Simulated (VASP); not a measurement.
A run of VASP 6.6.1 is set up as follows.

INCAR

```
SYSTEM = BaCu3
PREC     = Accurate       ! precision mode
ENCUT    = 820            ! plane-wave cutoff, eV
EDIFF    = 1E-6           ! SCF threshold, eV
ISMEAR   = 0              ! smearing method
SIGMA    = 0.05           ! smearing width, eV
LREAL    = .FALSE.        ! projectors in reciprocal space
LASPH    = .TRUE.         ! aspherical terms in the spheres
NELM     = 120            ! most SCF steps
ALGO     = Normal         ! electronic algorithm
ISIF     = 2              ! what is computed and relaxed
LWAVE    = .FALSE.        ! write WAVECAR
LCHARG   = .FALSE.        ! write CHGCAR
GGA      = PS             ! functional
NBANDS   = 42             ! bands
GGA_COMPAT= .FALSE.
```

Contents of KPOINTS:

```
regular mesh
0
G
  8 8 8
  0 0 0
```

POSCAR

```
BaCu3
1.0
    4.3089985341      0.0000000000      0.0000000000
    0.0000000000      4.3089985341      0.0000000000
    0.0000000000      0.0000000000      4.3089985341
Ba Cu
1 3
Direct
    0.0000000000      0.0000000000      0.0000000000
    0.0000000000      0.5000000000      0.5000000000
    0.5000000000      0.5278486983      0.0000000000
    0.5000000000      0.0000000000      0.5000000000
```

Potentials or basis: VASP PAW PBE potentials, release 64 (Ba_sv, Cu_sv_GW).

Launch:

```sh
$ cat potpaw_PBE.64/Ba_sv/POTCAR potpaw_PBE.64/Cu_sv_GW/POTCAR > POTCAR
$ mpirun -np 1 vasp_std > vasp.out
```

Q: Estimate the band gap on the k mesh.

A: Zero (an odd number of electrons rules out a gap without spin polarisation).

Q: What does it give for the pressure?

A: 0.6 GPa.

Forces in eV/Å, atoms in the order of the input:
```
Ba   0.000  0.399  0.000
Cu   0.000  0.018  0.000
Cu   0.000 -0.334  0.000
Cu   0.000 -0.084  0.000
```

Caveat: the cell differs from its parent crystal (atom 3 (Cu) moved 0.12 Å along y); the PAW data sets were made with another functional, which shifts forces and pressure a little; spin-orbit coupling is left out, which moves the levels of the heavy elements.

Run time: the PBEsol single point behind this (4 atoms in its input) took 7.2 min on one MPI rank of Intel Xeon 6975P-C (Granite Rapids). The host was shared with other jobs.
